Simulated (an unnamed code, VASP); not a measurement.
## Two plane-wave programs on C

```
C
1.0
     0.00000    1.76575    1.76575
     1.76575    0.00000    1.76575
     1.76575    1.76575    0.00000
C
2
Direct
  0.00000 0.00000 0.00000
  0.25000 0.25000 0.25000
```

Alike in both runs: functional LDA; k mesh 10 × 10 × 10; occupations gaussian, width 0.02 eV; no spin polarisation.

The unnamed code relaxed the structure, and its values are those at the end. VASP's run is a single point on that final structure, the one shown.

```csv
,VASP,unnamed code
version,VASP 6.6.1,unnamed code
potentials or method,"VASP PAW LDA potentials, release 64 (C), cutoff 600 eV","scalar-relativistic, plane waves, PAW"
valence electrons in the cell,8,8
```

|  | VASP | unnamed code | unnamed code less VASP |
| --- | --- | --- | --- |
| gap on the k mesh at the Fermi level (eV) | 4.20 | 4.21 | +0.007 |
| least direct gap on the mesh (eV) | 5.63 | 5.62 | -0.004 |
| pressure (GPa) | 0.9 | 0.0 | -0.95 |

LDA's correlation is that of Perdew and Zunger in VASP and of Perdew and Wang (1992) in the unnamed code.

How long it took:

|  | unnamed code | VASP |
| --- | --- | --- |
| wall time | 0.59 s | not given |
| run on | 4 threads | 1 core |
| processor | Intel Xeon Platinum 8375C (Ice Lake) | Intel Xeon Platinum 8559C (Emerald Rapids) |
| launch command | `dft run input.yaml --threads 4 --pin off --max-ram 10240MiB --backend cpu --events-out ev --progress --plain --runs-dir out` | `mpirun -np 1 vasp_std > vasp.out` |

Each time is that of a single run on a shared host, so it is rough. The unnamed code's time covers its whole relaxation, of 2 steps. The unnamed code was a development build.
